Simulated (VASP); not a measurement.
**HoZnO2: relaxation of cell and atoms with PBE**

HoZnO2:

```xyz
4
Lattice="4.1325 0.0000 0.0000 -2.0663 3.5789 0.0000 0.0000 0.0000 7.5584" Properties=species:S:1:pos:R:3 pbc="T T T"
Ho    0.0000    0.0000    3.7792
Zn    0.0000    0.0000    0.0000
O     0.0000    0.0000    1.7464
O     0.0000    0.0000    5.8120
```

The cell was generated, and may not be a known phase.

| Quantity | Value |
| --- | --- |
| Program | VASP 6.6.1 |
| Task | relaxation of cell and atoms |
| Functional | PBE |
| Potentials or basis | VASP PAW PBE potentials, release 64 (Ho_3, Zn, O), 4f in core |
| Cutoff | 600 eV |
| k mesh | 12 × 12 × 6 |
| Occupations | gaussian, width 0.1 eV |
| Spin | no spin polarisation |
| Dipole correction | no |
| Further INCAR settings | ALGO = Normal; EDIFF = 1e-07; IBRION = 2; EDIFFG = -0.01; NSW = 100; ISIF = 3 |

```
Relaxed volume                        : 27.65 Å³/atom
Relaxed cell                          : a = 4.101 Å, b = 4.101 Å, c = 7.591 Å, α = 90.00°, β = 90.00°, γ = 120.00°
Space group after relaxing (to 0.1 Å) : P6/mmm (No. 191)
Energy gained by relaxing             : 1.0 meV/atom
Ionic steps                           : 12
Pressure after relaxing               : 0.0 GPa
Band gap on the k mesh                : zero (an odd number of electrons rules out a gap without spin polarisation)
```

Forces in eV/Å, atoms in the order of the input:
```
Ho   0.000  0.000  0.000
Zn   0.000  0.000  0.000
O    0.000  0.000 -0.003
O    0.000  0.000  0.003
```

The path:
```
step  energy change (eV)  largest force (eV/Å)  pressure (GPa)  volume (Å³)
   1              0.0000                0.0410            0.66       111.79
   2              0.0300                0.0316           -2.25       113.64
   3             -0.0033                0.0373           -0.09       112.23
   4             -0.0033                0.0380           -0.07       112.22
   5             -0.0035                0.0310           -0.07       112.04
   6             -0.0035                0.0383           -0.06       112.02
   7             -0.0036                0.0346           -0.05       111.83
   8             -0.0039                0.0215           -0.06       111.26
   9             -0.0038                0.0050           -0.07       110.13
  10             -0.0039                0.0088           -0.08       110.72
  11             -0.0038                0.0061            0.17       110.29
  12             -0.0040                0.0026           -0.01       110.58
```

Final structure:
```
CELL_PARAMETERS angstrom
4.10147 0.00000 0.00000
-2.05074 3.55198 0.00000
0.00000 0.00000 7.59067
ATOMIC_POSITIONS crystal
Ho 0.00000 0.00000 0.50000
Zn 0.00000 0.00000 0.00000
O 0.00000 0.00000 0.23124
O 0.00000 0.00000 0.76876
```

Levels at points of the mesh, in eV from the Fermi level:
```csv
k point,band 13,band 14,band 15,band 16,band 17,band 18,band 19,band 20
"(0.00, 0.00, 0.00)",-2.06,-2.06,-2.02,-1.94,-1.94,1.88,2.23,2.23
"(0.50, 0.00, 0.00)",-2.56,-2.56,-2.20,-2.06,0.02,2.40,3.56,3.83
"(0.00, 0.00, 0.50)",-2.51,-2.51,-2.00,-1.42,-1.42,2.23,2.23,2.25
"(0.50, 0.00, 0.50)",-3.13,-2.66,-2.02,-1.52,0.03,2.49,2.87,4.38
```

Wall time 19 min on 1 thread of AMD EPYC 9R45 96-Core Processor (Zen 5), on a shared host, peak memory 0.43 GiB.

Caveat: spin-orbit coupling is left out, which moves the levels of the heavy elements; the 4f electrons are frozen in the core, so they carry no moment and show no levels; an odd number of electrons without spin polarisation forces a metal; a magnetic or distorted state may lie lower; the run has no spin polarisation. Spin polarisation is off, so any magnetic state and its effect on volume and gap are missing.
